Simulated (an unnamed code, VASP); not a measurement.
This is a calculation of Co for VASP 6.6.1.

The input INCAR:

```
PREC = Accurate
ENCUT = 520
EDIFF = 1E-7
ISMEAR = -1
SIGMA = 0.05
LREAL = F
LASPH = T
NELM = 150
ALGO = Normal
ISIF = 2
LWAVE = F
LCHARG = T
ISPIN = 2
MAGMOM = 2 2 2 2 2 2
LORBIT = 11
LMAXMIX = 4
GGA = PE
LELF = T
LVHAR = T
NBANDS = 40
LUSENCCL = F
```

File KPOINTS:

```
regular mesh
0
Gamma
  7 7 7
```

The input POSCAR:

```
Co
1.0
    0.0000000000      3.2173717600      3.2173717600
    3.2173717600      0.0000000000      3.2173717600
    3.2173717600      3.2173717600      0.0000000000
Co
6
Direct
    0.1134620000      0.1291570000      0.1344470000
    0.6273560000      0.1272110000      0.1243690000
    0.1220780000      0.6198940000      0.1397780000
    0.1094010000      0.1349720000      0.6271240000
    0.5035150000      0.4934760000      0.5086250000
    0.7486180000      0.7422990000      0.7518840000
```

Potentials or basis: VASP PAW PBE potentials, release 64 (Co).

The run is started by

```sh
$ cat potpaw_PBE.64/Co/POTCAR > POTCAR
$ mpirun -np 1 vasp_std > vasp.out
```

Q: Translate it to the unnamed code. Potentials there: unnamed-code PAW.

A: As run (the cutoff follows the program's own potentials):

input.yaml

```yaml
crystal:
  lattice:
    - [0.0, 3.21737176, 3.21737176]
    - [3.21737176, 0.0, 3.21737176]
    - [3.21737176, 3.21737176, 0.0]
  atoms:
    - { symbol: Co, position: [0.113462, 0.129157, 0.134447], spin: 2.0 }
    - { symbol: Co, position: [0.627356, 0.127211, 0.124369], spin: 2.0 }
    - { symbol: Co, position: [0.122078, 0.619894, 0.139778], spin: 2.0 }
    - { symbol: Co, position: [0.109401, 0.134972, 0.627124], spin: 2.0 }
    - { symbol: Co, position: [0.503515, 0.493476, 0.508625], spin: 2.0 }
    - { symbol: Co, position: [0.748618, 0.742299, 0.751884], spin: 2.0 }
hamiltonian:
  xc: pbe
  pseudopotentials: { kind: paw }
magnetization:
  spin_polarized: true
kpoints:
  mp_grid: { grid: [7, 7, 7] }
scf:
  occupations: { method: fermi_dirac, width: 0.05 }
output:
  forces: true
  stress: true
  eigenvalues: true
```

Potentials or basis: unnamed-code PAW.

Command:

```bash
$ dft run input.yaml --threads 2 --pin off --max-ram 5120MiB --backend cpu --events-out ev --progress --plain --runs-dir out
```

Both were run:

|  | VASP | unnamed code | unnamed code less VASP |
| --- | --- | --- | --- |
| gap on the k mesh at the Fermi level (eV) | none | none | - |
| pressure (GPa) | 6.1 | 7.0 | +0.90 |
| traceless stress, the component that is largest in VASP (GPa) | -0.31 | -0.32 | -0.010 |
| rms of the force components (eV/Å) | 0.342 | 0.352 | +0.0103 |
| net moment per atom (μB) | 1.64 | 1.65 | +0.008 |
| size of the moment on the site where the two differ most (μB) | 1.62 | 1.69 | +0.064 |

Site moments also hang on the region over which each program counts them. Atom by atom the forces differ by 0.010 eV/Å (rms over components). A gap of «none» marks a metal or a gap that the smearing closes. VASP's potentials hold 54 valence electrons a cell and the unnamed code's 102, so a difference there can come from the potentials and not from the codes.

Run times:

|  | VASP | unnamed code |
| --- | --- | --- |
| wall time | not given | 189 s |
| run on | 1 MPI rank | 2 threads |
| processor | AMD EPYC 7R13 (Zen 3) | Intel Xeon Platinum 8259CL (Skylake/Cascade Lake) |
| GPUs | 1 NVIDIA H100 GPU | none |
| launch command | `mpirun -np 1 vasp_std > vasp.out` | `dft run input.yaml --threads 2 --pin off --max-ram 5120MiB --backend cpu --events-out ev --progress --plain --runs-dir out` |

Each run was timed once on a shared host, so it is rough. A time includes anything else that the run computed. The unnamed code was a development build.
